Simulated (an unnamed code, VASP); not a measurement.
**Sn3Te: VASP beside the unnamed code**

```
Te Sn
1.0
    -2.30090    2.30090    5.51649
     2.30090   -2.30090    5.51649
     2.30090    2.30090   -5.51649
Te Sn
1 3
Direct
  0.00135 0.98554 0.99037
  0.48831 0.49512 0.98872
  0.25328 0.75731 0.50223
  0.75787 0.24469 0.49057
```

Change from the starting cell: atoms moved at random, drawn with an rms of 0.05 Å.

Alike in both runs: task single point; functional PBEsol; k mesh 8 × 8 × 8; occupations fermi-dirac, width 0.05 eV; no spin polarisation.

|  | VASP | unnamed code |
| --- | --- | --- |
| version | VASP 6.6.1 | unnamed code |
| potentials or method | VASP PAW PBE potentials, release 64 (Te, Sn_d) | unnamed-code PAW |
| plane-wave cutoff (eV) | 520 | 420 |
| valence electrons in the cell | 48 | 58 |

```csv
,VASP,unnamed code,unnamed code less VASP
gap on the k mesh at the Fermi level (eV),none,none,-
pressure (GPa),-2.9,-2.9,+0.03
"traceless stress, the component that is largest in VASP (GPa)",0.09,0.09,0.000
rms of the force components (eV/Å),0.063,0.062,-0.0007
```

VASP's potentials were made for PBE, not for PBEsol. Atom by atom the forces differ by 0.001 eV/Å (rms over components). A gap of «none» marks a metal or a gap that the smearing closes. VASP's potentials hold 48 valence electrons a cell and the unnamed code's 58, so a difference there can come from the potentials and not from the codes.

Neither program's run includes spin-orbit coupling.

Run times:

- unnamed code: 61 s of wall time on 1 thread of an Intel Xeon at 2.3 GHz, started by `dft run input.yaml --threads 1 --pin off --max-ram 3584MiB --backend cpu --events-out ev --progress --plain --runs-dir out`.

Each run was timed once on a shared host, so it is rough. A run may also have computed things that aren't shown. The unnamed code was a development build. These times show the scale of the cost.
